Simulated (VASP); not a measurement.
**Li2S: vibrations by perturbation theory with PBEsol**

Crystal: Li2S.

```xyz
3
Lattice="0.0000 2.8271 2.8271 2.8271 0.0000 2.8271 2.8271 2.8271 0.0000" Properties=species:S:1:pos:R:3 pbc="T T T"
Li    1.4136    1.4136    1.4136
Li    4.2407    4.2407    4.2407
S     0.0000    0.0000    0.0000
```

```yaml
Program: VASP 6.6.1
Task: vibrations by perturbation theory
Functional: PBEsol
Potentials_or_basis: VASP PAW PBE potentials, release 64 (Li_sv, S)
Cutoff: 750 eV
k_mesh: 6 × 6 × 6
Occupations: gaussian, width 0.01 eV
Spin: no spin polarisation
Dipole_correction: no
Further_INCAR_settings: ALGO = Normal; EDIFF = 1e-08; NBANDS = 13; IBRION = 8; NSW = 1
```

```
Electronic dielectric tensor (diagonal)                 : 4.00
Born charges (mean of the diagonal)                     : Li +0.94; S -1.87 e
Highest phonon frequency at Γ, LO-TO splitting left out : 392 cm⁻¹
```

Phonon frequencies in cm⁻¹ (negative: imaginary):
```csv
q point,frequencies
"(0.000, 0.000, 0.000)",-3 -3 -3 332 332 332 392 392 392
```

Electronic dielectric tensor:
```
4.00 0.00 0.00
0.00 4.00 0.00
0.00 0.00 4.00
```

Born effective charge tensors (e):
atom 1, Li
```
0.94 0.00 0.00
0.00 0.94 0.00
0.00 0.00 0.94
```
atom 2, Li
```
0.94 0.00 0.00
0.00 0.94 0.00
0.00 0.00 0.94
```
atom 3, S
```
-1.87  0.00  0.00
 0.00 -1.87  0.00
 0.00  0.00 -1.87
```

It took 5.2 min on 1 thread of Intel(R) Xeon(R) 6975P-C (Granite Rapids), on a shared host, peak memory 0.29 GiB.
